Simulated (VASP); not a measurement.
Wanted: the native input for a VASP 6.6.1 run.

```yaml
Task: relaxation of the atoms
Functional: PBE
Dispersion: D3(BJ)
Potentials_or_basis: VASP PAW PBE potentials, release 64 (Se, Zr_sv)
Cutoff: 450 eV
k_mesh: 9 × 9 × 1
Occupations: gaussian, width 0.05 eV
Spin: no spin polarisation
Dipole_correction: yes
Further_INCAR_settings: ALGO = Normal; EDIFF = 1e-07; NELMDL = -8; IBRION = 2; EDIFFG = -0.04; NSW = 60
```

The structure of ZrSe2 lies in POSCAR:

```
ZrSe2
1.0
    3.7564115474      0.0000000000      0.0000000000
   -1.8782057737      3.2531478271      0.0000000000
    0.0000000000      0.0000000000     21.1884852918
Se Zr
2 1
Direct
    0.6666666667      0.3333333333      0.4247590083
    0.3333333333      0.6666666667      0.5752409917
    0.0000000000      0.0000000000      0.5000000049
```

These files were run (other wordings do the same):

INCAR

```
PREC = Accurate ; ENCUT = 450
EDIFF = 1E-7 ; ISMEAR = 0
SIGMA = 0.05 ; LREAL = False
LASPH = True ; NELM = 120
ALGO = Normal ; ISIF = 2
LWAVE = False ; LCHARG = False
LDIPOL = True ; IDIPOL = 3
DIPOL = 0.5 0.5 0.500 ; GGA = PE
IVDW = 12 ; IBRION = 2
NSW = 60 ; EDIFFG = -0.04
GGA_COMPAT = False ; NELMIN = 4
NELMDL = -8
```

KPOINTS

```
Automatic mesh
0
Gamma
  9 9 1
```

Potentials or basis: VASP PAW PBE potentials, release 64 (Se, Zr_sv).

Launch:

```bash
$ cat potpaw_PBE.64/Se/POTCAR potpaw_PBE.64/Zr_sv/POTCAR > POTCAR
$ mpirun -np 1 vasp_std > vasp.out
```

Results of the run:

```json
{
 "Band gap on the k mesh": "0.40 eV (least direct gap 1.10 eV)",
 "Dispersion energy per atom": "-0.273 eV"
}
```

Caveat: the relaxation stopped at its first step, so nothing moved; semilocal functionals underestimate gaps, and a narrow one can read as zero.

It took 3 min on 1 thread of Intel Xeon 8259CL (shared host), peak memory 0.34 GiB.
